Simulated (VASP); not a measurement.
# AlN in VASP: notebook

AlN is run at these levels: PBE; tasks: single point.

Everything below comes from runs of VASP 6.6.1. Logs are shortened: lines on timing, memory, paths and dates and some standing lists are left out, and cuts for length are marked.

### 1 The cell of the first run

Symmetry: I4/mmm, No. 139, tetragonal system. Conventional cell: a = 2.883 Å, b = 2.883 Å, c = 4.063 Å, α = 90.00°, β = 90.00°, γ = 90.00°. Within 2.7 Å of Al (site symmetry 4/mmm) lie 6 N at 2.03 to 2.04 Å. N (site symmetry 4/mmm) has 6 Al at 2.03 to 2.04 Å within 2.7 Å.

### 2 Single point, PBE

The input, INCAR:

```
SYSTEM = AlN
  PREC = Accurate
  ENCUT = 600
  EDIFF = 1E-6
  ISMEAR = 0
  SIGMA = 0.15
  LREAL = .FALSE.
  LASPH = .TRUE.
  NELM = 120
  ALGO = Normal
  ISIF = 2
  LWAVE = .FALSE.
  LCHARG = .FALSE.
  GGA = PE
  NBANDS = 11
  GGA_COMPAT = .FALSE.
```

The input, KPOINTS:

```
Automatic mesh
0
G
  5 5 5
  0 0 0
```

The input, POSCAR:

```
AlN
1.0
   -1.4413151680      1.4413151680      2.0316290150
    1.4413151680     -1.4413151680      2.0316290150
    1.4413151680      1.4413151680     -2.0316290150
Al N
1 1
Direct
    0.0000000000      0.0000000000      0.0000000000
    0.5000000000      0.5000000000      0.0000000000
```

Potentials or basis: VASP PAW PBE potentials, release 64 (Al, N).

Command:

```console
cat potpaw_PBE.64/Al/POTCAR potpaw_PBE.64/N/POTCAR > POTCAR
mpirun -np 1 vasp_std > vasp.out
```

OUTCAR:

```text
SYSTEM = AlN
   PREC = Accurate
   ENCUT = 600
   EDIFF = 1E-6
   ISMEAR = 0
   LREAL = .FALSE.
   LASPH = .TRUE.
   NELM = 120
   ISIF = 2
   GGA = PE

 ion  position               nearest neighbor table
   1  0.000  0.000  0.000-   2 2.03   2 2.03   2 2.04   2 2.04   2 2.04   2 2.04
   2  0.500  0.500  0.000-   1 2.03   1 2.03   1 2.04   1 2.04   1 2.04   1 2.04

  LATTYP: Found a body centered tetragonal cell.
 ALAT       =     2.8826303360
 C/A-ratio  =     1.4095661102

  Lattice vectors:

 A1 = (  -1.4413151680,   1.4413151680,   2.0316290150)
 A2 = (   1.4413151680,  -1.4413151680,   2.0316290150)
 A3 = (   1.4413151680,   1.4413151680,  -2.0316290150)

Analysis of symmetry for initial positions (statically):
=====================================================================
 Subroutine PRICEL returns:
 Original cell was already a primitive cell.

 Routine SETGRP: Setting up the symmetry group for a
 body centered tetragonal supercell.

 Subroutine GETGRP returns: Found 16 space group operations
 (whereof 16 operations were pure point group operations)
 out of a pool of 16 trial point group operations.

The static configuration has the point symmetry D_4h.

Analysis of symmetry for dynamics (positions and initial velocities):
=====================================================================
 Subroutine PRICEL returns:
 Original cell was already a primitive cell.

 Routine SETGRP: Setting up the symmetry group for a
 body centered tetragonal supercell.

 Subroutine GETGRP returns: Found 16 space group operations
 (whereof 16 operations were pure point group operations)
 out of a pool of 16 trial point group operations.

The dynamic configuration has the point symmetry D_4h.

 Subroutine INISYM returns: Found 16 space group operations
 (whereof 16 operations are pure point group operations),
 and found     1 'primitive' translations

----------------------------------------------------------------------------------------

                                     Primitive cell

  volume of cell :      16.8819

  direct lattice vectors                    reciprocal lattice vectors
    -1.441315168  1.441315168  2.031629015     0.000000000  0.346905390  0.246107924
     1.441315168 -1.441315168  2.031629015     0.346905390  0.000000000  0.246107924
     1.441315168  1.441315168 -2.031629015     0.346905390  0.346905390  0.000000000

  length of vectors
     2.877897719  2.877897719  2.877897719     0.425338054  0.425338054  0.490598307

  position of ions in fractional coordinates (direct lattice)
     0.000000000  0.000000000  0.000000000
     0.500000000  0.500000000  0.000000000

  ion indices of the primitive-cell ions
   primitive index   ion index
                 1           1
                 2           2

----------------------------------------------------------------------------------------

 KPOINTS: Automatic mesh

Automatic generation of k-mesh.
 Grid dimensions read from file:
 generate k-points for:    5    5    5

 Generating k-lattice:

  Cartesian coordinates                     Fractional coordinates (reciprocal lattice)
     0.000000000  0.069381078  0.049221585     0.200000000  0.000000000 -0.000000000
     0.069381078  0.000000000  0.049221585     0.000000000  0.200000000 -0.000000000
     0.069381078  0.069381078  0.000000000     0.000000000  0.000000000  0.200000000

  Length of vectors
     0.085067611  0.085067611  0.098119661

  Shift w.r.t. Gamma in fractional coordinates (k-lattice)
     0.000000000  0.000000000  0.000000000

 Subroutine IBZKPT returns following result:
 ===========================================

 Found     18 irreducible k-points:

 Following reciprocal coordinates:
            Coordinates               Weight
  0.000000  0.000000  0.000000      1.000000
  0.200000 -0.000000  0.000000      8.000000
  0.400000 -0.000000  0.000000      8.000000
  0.200000  0.200000  0.000000      8.000000
  0.400000  0.200000  0.000000     16.000000
 -0.400000  0.200000  0.000000     16.000000
[... 10 lines left out ...]
 -0.400000  0.400000  0.400000      4.000000
 -0.400000 -0.400000  0.400000      2.000000
   k-points           NKPTS =     18   k-points in BZ     NKDIM =     18   number of bands    NBANDS=     11
   number of dos      NEDOS =    301   number of ions     NIONS =      2
   total plane-waves  NPLWV =  13824
   dimension x,y,z NGX =    24 NGY =   24 NGZ =   24
   dimension x,y,z NGXF=    48 NGYF=   48 NGZF=   48
   ions per type =               1   1
   NGX,Y,Z   is equivalent  to a cutoff of  13.86, 13.86, 13.86 a.u.
   NGXF,Y,Z  is equivalent  to a cutoff of  27.73, 27.73, 27.73 a.u.
 SYSTEM =  AlN
   PREC   = accura    normal or accurate (medium, high low for compatibility)
   ISTART =      0    job   : 0-new  1-cont  2-samecut
   ICHARG =      2    charge: 1-file 2-atom 10-const
   ISPIN  =      1    spin polarized calculation?
   LNONCOLLINEAR =      F non collinear calculations
   LSORBIT =      F    spin-orbit coupling
   LASPH  =      T    aspherical Exc in radial PAW
   ENCUT  =  600.0 eV  44.10 Ry    6.64 a.u.   5.75  5.75  5.75*2*pi/ulx,y,z
   NELM   =    120;   NELMIN=  2; NELMDL= -5     # of ELM steps
   EDIFF  = 0.1E-05   stopping-criterion for ELM
   LREAL  =      F    real-space projection
   EDIFFG = 0.1E-04   stopping-criterion for IOM
   NSW    =      0    number of steps for IOM
   IBRION =     -1    ionic relax: 0-MD 1-quasi-New 2-CG
   NFREE  =      0    steps in history (QN), initial steepest desc. (CG)
   ISIF   =      2    stress and relaxation
   ISYM   =      2    0-nonsym 1-usesym 2-fastsym
   POTIM  = 0.5000    time-step for ionic-motion
   TEBEG  =    0.0;   TEEND  =   0.0 temperature during run
   PSTRESS=    0.0 pullay stress
   NELECT =       8.0000    total number of electrons
   NUPDOWN=      -1.0000    fix difference up-down
   EMIN   =  10.00;   EMAX   =-10.00  energy-range for DOS
   EFERMI =   0.00;   METHOD = LEGACY
   ISMEAR =     0;   SIGMA  =   0.15  broadening in eV -4-tet -1-fermi 0-gaus
   EFERMI_NEDOS =   21; number of points for ismear=-14 and -15
   IALGO  =     38    algorithm
   IMIX   =      4    mixing-type and parameters
     AMIX     =   0.40;   BMIX     =  1.00
     AMIX_MAG =   1.60;   BMIX_MAG =  1.00
  volume/ion in A,a.u.               =       8.44        56.96
  Fermi-wavevector in a.u.,A,eV,Ry     =   1.276333  2.411920 22.164249  1.629026
  Thomas-Fermi vector in A             =   2.408995
   LORBIT       =      0    0 simple, 1 ext, 2 COOP (PROOUT), +10 PAW based schemes
   GGA     = PE    functional components
   LHFCALC =     F    Hartree Fock is set to
   AEXX    =    0.0000 exact exchange contribution
   IVDW    =     0    specifies the selected vdW correction
   LEPSILON=     F    determine dielectric tensor
   LRPA    =     F    only Hartree local field effects (RPA)
 non-spin polarized calculation
 Gauss-broadening in eV      SIGMA  =   0.15
  energy-cutoff  :      600.00
  volume of cell :       16.88
 maximum number of plane-waves:       568
   NGX = 11   NGY = 11   NGZ = 11

 number of electron       8.0000000 magnetization

 Free energy of the ion-electron system (eV)
  ---------------------------------------------------
  ext. energy  EPLUGINS =         0.00000000
  ---------------------------------------------------
  free energy    TOTEN  =       -14.52766607 eV

  energy without entropy =      -14.52766607  energy(sigma->0) =      -14.52766607

 E-fermi :  10.3368     XC(G=0): -12.1831

 val. band max:        9.7127573396   @ k =   0.0000   0.0000   0.0000
 cond. band min:      14.6938975397   @ k =  -0.4000  -0.4000   0.4000
 fundamental gap:      4.9811402001
 Fermi energy:        10.3368092247

 k-point     1 :       0.0000    0.0000    0.0000
  band No.  band energies     occupation
      1      -7.6624      2.00000
      2       9.6887      2.00000
      3       9.7128      2.00000
      4       9.7128      2.00000
      5      15.0731      0.00000
      6      21.7730      0.00000
      7      21.7730      0.00000
      8      21.8163      0.00000
      9      26.8716      0.00000
     10      27.2684      0.00000
     11      27.3752      0.00000

 k-point     2 :       0.2000   -0.0000    0.0000
  band No.  band energies     occupation
      1      -6.8767      2.00000
      2       6.5656      2.00000
      3       9.2986      2.00000
      4       9.3031      2.00000
      5      16.4111      0.00000
      6      20.3348      0.00000
      7      22.1691      0.00000
      8      22.2301      0.00000
      9      25.1161      0.00000
     10      25.1530      0.00000
     11      26.9617      0.00000

 k-point     3 :       0.4000   -0.0000    0.0000
  band No.  band energies     occupation
      1      -4.9931      2.00000
      2       2.3582      2.00000
      3       8.7451      2.00000
      4       8.7552      2.00000
      5      15.8359      0.00000
      6      20.7190      0.00000
      7      20.7936      0.00000
      8      22.2692      0.00000
      9      25.6637      0.00000
     10      28.8227      0.00000
     11      28.8281      0.00000

 k-point     4 :       0.2000    0.2000    0.0000
  band No.  band energies     occupation
      1      -5.6914      2.00000
      2       4.7864      2.00000
      3       6.8325      2.00000
      4       9.0509      2.00000
      5      18.1439      0.00000
      6      19.6056      0.00000
      7      20.2931      0.00000
      8      22.0293      0.00000
      9      24.6263      0.00000
     10      28.6062      0.00000
     11      29.8302      0.00000
[... 155 lines left out ...]
 k-point    16 :      -0.2000   -0.2000    0.2000
  band No.  band energies     occupation
      1      -6.6173      2.00000
      2       6.8963      2.00000
      3       8.5355      2.00000
      4       8.5355      2.00000
      5      17.3189      0.00000
      6      18.0888      0.00000
      7      21.0570      0.00000
      8      23.6713      0.00000
      9      23.6713      0.00000
     10      28.5277      0.00000
     11      30.5591      0.00000

 k-point    17 :      -0.4000    0.4000    0.4000
  band No.  band energies     occupation
      1      -3.4679      2.00000
      2       3.0096      2.00000
      3       4.9383      2.00000
      4       7.2680      2.00000
      5      15.0193      0.00000
      6      17.7431      0.00000
      7      22.7081      0.00000
      8      24.7515      0.00000
      9      25.8137      0.00000
     10      32.8182      0.00000
     11      34.9404      0.00000

 k-point    18 :      -0.4000   -0.4000    0.4000
  band No.  band energies     occupation
      1      -4.1682      2.00000
      2       3.2500      2.00000
      3       7.1417      2.00000
      4       7.1417      2.00000
      5      14.6939      0.00000
      6      15.3562      0.00000
      7      22.7845      0.00000
      8      26.1438      0.00000
      9      26.1438      0.00000
     10      31.6964      0.00000
     11      36.0129      0.00000

------------------------ aborting loop because EDIFF is reached ----------------------------------------

  FORCE on cell =-STRESS in cart. coord.  units (eV):
  Direction    XX          YY          ZZ          XY          YZ          ZX
  --------------------------------------------------------------------------------------
  -------------------------------------------------------------------------------------
  Total       -0.1080072     -0.1080072     -0.0212886      0.0000000     -0.0000000      0.0000000
  in kB      -10.2504040    -10.2504040     -2.0203907      0.0000000     -0.0000000      0.0000000
  external PRESSURE =      -7.5070662 kB  Pullay stress =       0.0000000 kB

 VOLUME and BASIS-vectors are now :
 -----------------------------------------------------------------------------
  energy-cutoff  :      600.00
  volume of cell :       16.88
      direct lattice vectors                 reciprocal lattice vectors
    -1.441315168  1.441315168  2.031629015     0.000000000  0.346905390  0.246107924
     1.441315168 -1.441315168  2.031629015     0.346905390  0.000000000  0.246107924
     1.441315168  1.441315168 -2.031629015     0.346905390  0.346905390  0.000000000

 POSITION                                       TOTAL-FORCE (eV/Angst)
 -----------------------------------------------------------------------------------
      0.00000      0.00000      0.00000         0.000000      0.000000     -0.000000
      0.00000      0.00000      2.03163        -0.000000      0.000000      0.000000
 -----------------------------------------------------------------------------------
    total drift:                               -0.000000      0.000000      0.000000

  FREE ENERGIE OF THE ION-ELECTRON SYSTEM (eV)
  ---------------------------------------------------
  free  energy   TOTEN  =       -14.5276660658 eV

  energy  without entropy=      -14.5276660658  energy(sigma->0) =      -14.52766607
```

Run time: 6.9 s. Hardware: 1 thread of Intel Xeon 8259CL, shared host; peak memory 0.13 GiB.

Results:

```yaml
Free_energy: -14.5277 eV
Pressure: -0.8 GPa
Band_gap_on_the_k_mesh: 4.98 eV, indirect (least direct gap 5.36 eV)
```

Stress tensor (GPa, compression positive):
```
-1.03  0.00  0.00
 0.00 -1.03  0.00
 0.00  0.00 -0.20
```

Levels at points of the mesh, in eV from the valence-band top:
```
           k point  band 1  band 2  band 3  band 4  band 5  band 6  band 7  band 8  band 9
(0.00, 0.00, 0.00)  -17.38   -0.02    0.00    0.00    5.36   12.06   12.06   12.10   17.16
```

Caveat: the k points lie up to 0.62 Å⁻¹ apart. A k mesh can miss the band edges.

### 3 Single point, PBE

INCAR is that of step 2.

The input, KPOINTS:

```
regular mesh
0
G
  5 5 5
  0 0 0
```

The input, POSCAR:

```
AlN
1.0
    1.4401298813      0.8314593730      2.3514605218
   -1.4401298813      0.8314593730      2.3514605218
    0.0000000000     -1.6629187509      2.3514605201
Al N
1 1
Direct
    0.0000000000      0.0000000000      0.0000000000
    0.5000000000      0.5000000000      0.5000000000
```

Potentials or basis: VASP PAW PBE potentials, release 64 (Al, N).

Command:

```console
cat potpaw_PBE.64/Al/POTCAR potpaw_PBE.64/N/POTCAR > POTCAR
mpirun -np 1 vasp_std > vasp.out
```

Wall time 7.2 s (1 thread of Intel Xeon 8259CL, shared host); peak memory 0.13 GiB.

It converged, with:

```yaml
Free_energy: -14.5277 eV
Pressure: -0.9 GPa
Band_gap_on_the_k_mesh: 4.99 eV, indirect (least direct gap 5.36 eV)
```

Levels at points of the mesh, in eV from the valence-band top:
```
           k point  band 2  band 3  band 4  band 5  band 6  band 7
(0.00, 0.00, 0.00)    0.00    0.00    0.00    5.36   12.08   12.08
```

Caveat: the k points lie up to 0.53 Å⁻¹ apart. A k mesh can miss the band edges.
